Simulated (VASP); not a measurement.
# SiF (Fm-3m) in VASP: further runs

SiF is run at these levels: PBE; tasks: relaxation of cell and atoms, single point.

Program: VASP 6.6.1. These are calculated values, not measurements. Logs are shortened: lines on timing, memory, paths and dates and some standing lists are left out, and cuts for length are marked.

### 1 The cell of the first run

Symmetry: Fm-3m, No. 225, cubic system. Conventional cell: a = 4.698 Å, b = 4.698 Å, c = 4.698 Å, α = 90.00°, β = 90.00°, γ = 90.00°. Within 3.1 Å of Si (site symmetry m-3m) lie 6 F at 2.35 Å. F (site symmetry m-3m) has 6 Si at 2.35 Å within 3.1 Å.

The cell was generated, and may not be a known phase.

### 2 Relaxation of cell and atoms, PBE

INCAR

```
PREC = Accurate ; ENCUT = 600
EDIFF = 1E-7 ; ISMEAR = 0
SIGMA = 0.1 ; LREAL = False
LASPH = True ; NELM = 120
ALGO = Normal ; ISIF = 3
LWAVE = False ; LCHARG = False
GGA = PE ; IBRION = 2
NSW = 90 ; EDIFFG = -0.04
GGA_COMPAT = False ; NELMIN = 4
```

KPOINTS

```
regular mesh
0
Gamma
  6 6 6
```

POSCAR

```
SiF
1.0
    0.0000000000      2.3492127300      2.3492127300
    2.3492127300      0.0000000000      2.3492127300
    2.3492127300      2.3492127300      0.0000000000
Si F
1 1
Direct
    0.0000000000      0.0000000000      0.0000000000
    0.5000000000      0.5000000000      0.5000000000
```

Potentials or basis: VASP PAW PBE potentials, release 64 (Si, F).

On the command line:

```bash
$ cat potpaw_PBE.64/Si/POTCAR potpaw_PBE.64/F/POTCAR > POTCAR
$ mpirun -np 1 vasp_std > vasp.out
```

OUTCAR:

```text
PREC = Accurate
   ENCUT = 600
   EDIFF = 1E-7
   ISMEAR = 0
   LREAL = False
   LASPH = True
   NELM = 120
   ISIF = 3
   GGA = PE
   IBRION = 2
   NSW = 90
   EDIFFG = -0.04
   NELMIN = 4

 ion  position               nearest neighbor table
   1  0.000  0.000  0.000-   2 2.35   2 2.35   2 2.35   2 2.35   2 2.35   2 2.35
   2  0.500  0.500  0.500-   1 2.35   1 2.35   1 2.35   1 2.35   1 2.35   1 2.35

  LATTYP: Found a face centered cubic cell.
 ALAT       =     4.6984254600

  Lattice vectors:

 A1 = (   0.0000000000,   2.3492127300,   2.3492127300)
 A2 = (   2.3492127300,   0.0000000000,   2.3492127300)
 A3 = (   2.3492127300,   2.3492127300,   0.0000000000)

Analysis of symmetry for initial positions (statically):
=====================================================================
 Subroutine PRICEL returns:
 Original cell was already a primitive cell.

 Routine SETGRP: Setting up the symmetry group for a
 face centered cubic supercell.

 Subroutine GETGRP returns: Found 48 space group operations
 (whereof 48 operations were pure point group operations)
 out of a pool of 48 trial point group operations.

The static configuration has the point symmetry O_h .

Analysis of symmetry for dynamics (positions and initial velocities):
=====================================================================
 Subroutine PRICEL returns:
 Original cell was already a primitive cell.

 Routine SETGRP: Setting up the symmetry group for a
 face centered cubic supercell.

 Subroutine GETGRP returns: Found 48 space group operations
 (whereof 48 operations were pure point group operations)
 out of a pool of 48 trial point group operations.

The dynamic configuration has the point symmetry O_h .

 Subroutine INISYM returns: Found 48 space group operations
 (whereof 48 operations are pure point group operations),
 and found     1 'primitive' translations

----------------------------------------------------------------------------------------

                                     Primitive cell

  volume of cell :      25.9297

  direct lattice vectors                    reciprocal lattice vectors
     0.000000000  2.349212730  2.349212730    -0.212837260  0.212837260  0.212837260
     2.349212730  0.000000000  2.349212730     0.212837260 -0.212837260  0.212837260
     2.349212730  2.349212730  0.000000000     0.212837260  0.212837260 -0.212837260

  length of vectors
     3.322288504  3.322288504  3.322288504     0.368644948  0.368644948  0.368644948

  position of ions in fractional coordinates (direct lattice)
     0.000000000  0.000000000  0.000000000
     0.500000000  0.500000000  0.500000000

  ion indices of the primitive-cell ions
   primitive index   ion index
                 1           1
                 2           2

----------------------------------------------------------------------------------------

 KPOINTS: regular mesh

Automatic generation of k-mesh.
 Grid dimensions read from file:
 generate k-points for:    6    6    6

 Generating k-lattice:

  Cartesian coordinates                     Fractional coordinates (reciprocal lattice)
    -0.035472877  0.035472877  0.035472877     0.166666667  0.000000000  0.000000000
     0.035472877 -0.035472877  0.035472877     0.000000000  0.166666667  0.000000000
     0.035472877  0.035472877 -0.035472877     0.000000000  0.000000000  0.166666667

  Length of vectors
     0.061440825  0.061440825  0.061440825

  Shift w.r.t. Gamma in fractional coordinates (k-lattice)
     0.000000000  0.000000000  0.000000000

 Subroutine IBZKPT returns following result:
 ===========================================

 Found     16 irreducible k-points:

 Following reciprocal coordinates:
            Coordinates               Weight
  0.000000  0.000000  0.000000      1.000000
  0.166667  0.000000  0.000000      8.000000
  0.333333  0.000000  0.000000      8.000000
  0.500000  0.000000  0.000000      4.000000
  0.166667  0.166667  0.000000      6.000000
  0.333333  0.166667  0.000000     24.000000
[... 8 lines left out ...]
 -0.333333  0.333333  0.166667     24.000000
 -0.333333  0.500000  0.166667     12.000000
   k-points           NKPTS =     16   k-points in BZ     NKDIM =     16   number of bands    NBANDS=      9
   number of dos      NEDOS =    301   number of ions     NIONS =      2
   total plane-waves  NPLWV =  21952
   dimension x,y,z NGX =    28 NGY =   28 NGZ =   28
   dimension x,y,z NGXF=    56 NGYF=   56 NGZF=   56
   ions per type =               1   1
   NGX,Y,Z   is equivalent  to a cutoff of  14.01, 14.01, 14.01 a.u.
   NGXF,Y,Z  is equivalent  to a cutoff of  28.02, 28.02, 28.02 a.u.
 SYSTEM =  unknown system
   PREC   = accura    normal or accurate (medium, high low for compatibility)
   ISTART =      0    job   : 0-new  1-cont  2-samecut
   ICHARG =      2    charge: 1-file 2-atom 10-const
   ISPIN  =      1    spin polarized calculation?
   LNONCOLLINEAR =      F non collinear calculations
   LSORBIT =      F    spin-orbit coupling
   LASPH  =      T    aspherical Exc in radial PAW
   ENCUT  =  600.0 eV  44.10 Ry    6.64 a.u.   6.64  6.64  6.64*2*pi/ulx,y,z
   NELM   =    120;   NELMIN=  4; NELMDL= -5     # of ELM steps
   EDIFF  = 0.1E-06   stopping-criterion for ELM
   LREAL  =      F    real-space projection
   EDIFFG = -.4E-01   stopping-criterion for IOM
   NSW    =     90    number of steps for IOM
   IBRION =      2    ionic relax: 0-MD 1-quasi-New 2-CG
   NFREE  =      1    steps in history (QN), initial steepest desc. (CG)
   ISIF   =      3    stress and relaxation
   ISYM   =      2    0-nonsym 1-usesym 2-fastsym
   POTIM  = 0.5000    time-step for ionic-motion
   TEBEG  =    0.0;   TEEND  =   0.0 temperature during run
   PSTRESS=    0.0 pullay stress
   NELECT =      11.0000    total number of electrons
   NUPDOWN=      -1.0000    fix difference up-down
   EMIN   =  10.00;   EMAX   =-10.00  energy-range for DOS
   EFERMI =   0.00;   METHOD = LEGACY
   ISMEAR =     0;   SIGMA  =   0.10  broadening in eV -4-tet -1-fermi 0-gaus
   EFERMI_NEDOS =   21; number of points for ismear=-14 and -15
   IALGO  =     38    algorithm
   IMIX   =      4    mixing-type and parameters
     AMIX     =   0.40;   BMIX     =  1.00
     AMIX_MAG =   1.60;   BMIX_MAG =  1.00
  volume/ion in A,a.u.               =      12.96        87.49
  Fermi-wavevector in a.u.,A,eV,Ry     =   1.230099  2.324550 20.587566  1.513143
  Thomas-Fermi vector in A             =   2.364961
   LORBIT       =      0    0 simple, 1 ext, 2 COOP (PROOUT), +10 PAW based schemes
   GGA     = PE    functional components
   LHFCALC =     F    Hartree Fock is set to
   AEXX    =    0.0000 exact exchange contribution
   IVDW    =     0    specifies the selected vdW correction
   LEPSILON=     F    determine dielectric tensor
   LRPA    =     F    only Hartree local field effects (RPA)
 conjugate gradient relaxation of ions
 non-spin polarized calculation
 Gauss-broadening in eV      SIGMA  =   0.10
  energy-cutoff  :      600.00
  volume of cell :       25.93
 maximum number of plane-waves:       893
 NGX is ok and might be reduce to    28

--------------------------------------- Ionic step        1  -------------------------------------------

 number of electron      10.9999997 magnetization

 Free energy of the ion-electron system (eV)
  ---------------------------------------------------
  ext. energy  EPLUGINS =         0.00000000
  ---------------------------------------------------
  free energy    TOTEN  =        -7.41854938 eV

  energy without entropy =       -7.41116728  energy(sigma->0) =       -7.41485833

 E-fermi :   7.4250     XC(G=0): -10.5705

 val. band max:        7.3862890365   @ k =   0.5000   0.3333   0.1667
 cond. band min:       7.4474559008   @ k =   0.3333   0.0000   0.0000
 fundamental gap:      0.0611668643
 Fermi energy:         7.4250349337

 k-point     1 :       0.0000    0.0000    0.0000
  band No.  band energies     occupation
      1     -18.7955      2.00000
      2      -1.4089      2.00000
      3       0.2476      2.00000
      4       0.2476      2.00000
      5       0.2476      2.00000
      6      12.9076      0.00000
      7      12.9076      0.00000
      8      12.9076      0.00000
      9      15.4067      0.00000

 k-point     2 :       0.1667    0.0000    0.0000
  band No.  band energies     occupation
      1     -18.7182      2.00000
      2      -2.2451      2.00000
      3       0.2082      2.00000
      4       0.2082      2.00000
      5       1.3340      2.00000
      6      10.5334      0.00000
      7      11.9177      0.00000
      8      11.9177      0.00000
      9      15.3873      0.00000
[... 224 lines left out ...]
 POSITION                                       TOTAL-FORCE (eV/Angst)
 -----------------------------------------------------------------------------------
      2.53977      2.53977     -0.00000        -0.000000     -0.000000     -0.000000
      2.53977      2.53977      2.53977         0.000000      0.000000      0.000000
 -----------------------------------------------------------------------------------
    total drift:                                0.000000      0.000000      0.000000

  FREE ENERGIE OF THE ION-ELECTRON SYSTEM (eV)
  ---------------------------------------------------
  free  energy   TOTEN  =        -7.7281584770 eV

  energy  without entropy=       -7.7202428223  energy(sigma->0) =       -7.72420065

--------------------------------------- Ionic step        3  -------------------------------------------

 number of electron      10.9999992 magnetization

 Free energy of the ion-electron system (eV)
  ---------------------------------------------------
  ext. energy  EPLUGINS =         0.00000000
  ---------------------------------------------------
  free energy    TOTEN  =        -7.73479307 eV

  energy without entropy =       -7.72718257  energy(sigma->0) =       -7.73098782

 E-fermi :   5.0073     XC(G=0):  -9.6787

 val. band max:        5.0004763891   @ k =   0.5000   0.3333   0.1667
 cond. band min:       5.5013794091   @ k =   0.3333   0.3333   0.0000
 fundamental gap:      0.5009030200
 Fermi energy:         5.0073275148

 k-point     1 :       0.0000    0.0000    0.0000
  band No.  band energies     occupation
      1     -19.6257      2.00000
      2      -3.2998      2.00000
      3      -0.8748      2.00000
      4      -0.8748      2.00000
      5      -0.8748      2.00000
      6       9.3871      0.00000
      7       9.3871      0.00000
      8       9.3871      0.00000
      9      13.1505      0.00000

 k-point     2 :       0.1667    0.0000    0.0000
  band No.  band energies     occupation
      1     -19.5835      2.00000
      2      -3.6391      2.00000
      3      -0.8968      2.00000
      4      -0.8968      2.00000
      5      -0.2788      2.00000
      6       7.5879      0.00000
      7       8.7453      0.00000
      8       8.7453      0.00000
      9      12.8135      0.00000
[... 188 lines left out ...]
 POSITION                                       TOTAL-FORCE (eV/Angst)
 -----------------------------------------------------------------------------------
      0.00000      0.00000      0.00000        -0.000000      0.000000     -0.000000
      2.51112      2.51112      2.51112         0.000000     -0.000000      0.000000
 -----------------------------------------------------------------------------------
    total drift:                                0.000000      0.000000      0.000000

  FREE ENERGIE OF THE ION-ELECTRON SYSTEM (eV)
  ---------------------------------------------------
  free  energy   TOTEN  =        -7.7347930693 eV

  energy  without entropy=       -7.7271825700  energy(sigma->0) =       -7.73098782

 reached required accuracy - stopping structural energy minimisation
```

Run time: 13 s. Hardware: 1 thread of Intel Xeon 8481C, shared host; peak memory 0.15 GiB.

Results:

```yaml
Free_energy: -7.7348 eV
Relaxed_volume: 15.83 Å³/atom
Relaxed_cell: a = 3.551 Å, b = 3.551 Å, c = 3.551 Å, α = 60.00°, β = 60.00°, γ = 60.00°
Space_group_after_relaxing_to_0.1_Å: Fm-3m (No. 225)
Energy_gained_by_relaxing: 158.1 meV/atom
Ionic_steps: 3
Pressure_after_relaxing: 0.1 GPa
Band_gap_on_the_k_mesh: zero (an odd number of electrons rules out a gap without spin polarisation)
```

Step by step:
| step | energy change (eV) | largest force (eV/Å) | pressure (GPa) | volume (Å³) |
| --- | --- | --- | --- | --- |
| 1 | 0.0000 | 0.0000 | 20.78 | 25.93 |
| 2 | -0.3096 | 0.0000 | -2.01 | 32.77 |
| 3 | -0.3162 | 0.0000 | 0.15 | 31.67 |

Final structure:
```xyz
2
Lattice="0.0000 2.5111 2.5111 2.5111 0.0000 2.5111 2.5111 2.5111 0.0000" Properties=species:S:1:pos:R:3 pbc="T T T"
Si    0.0000    0.0000    0.0000
F     2.5111    2.5111    2.5111
```

Levels at points of the mesh, in eV from the Fermi level:
| k point | band 3 | band 4 | band 5 | band 6 | band 7 | band 8 |
| --- | --- | --- | --- | --- | --- | --- |
| (0.00, 0.00, 0.00) | -5.88 | -5.88 | -5.88 | 4.38 | 4.38 | 4.38 |
| (0.50, 0.00, 0.00) | -5.96 | -5.96 | -2.63 | -2.02 | 2.44 | 2.44 |
| (0.50, 0.50, 0.00) | -6.51 | -6.51 | -5.90 | 0.80 | 2.93 | 2.93 |

Caveat: the k points lie up to 0.36 Å⁻¹ apart in the final cell, too coarse for converged energies and pressures of a metal; the volume moved by over 15 % at a fixed basis, so the end points are rough; an odd number of electrons without spin polarisation forces a metal; a magnetic or distorted state may lie lower.

[end of part 1 of 2]

The gap in the log of VASP goes by the Fermi energy; the results here count the filled bands.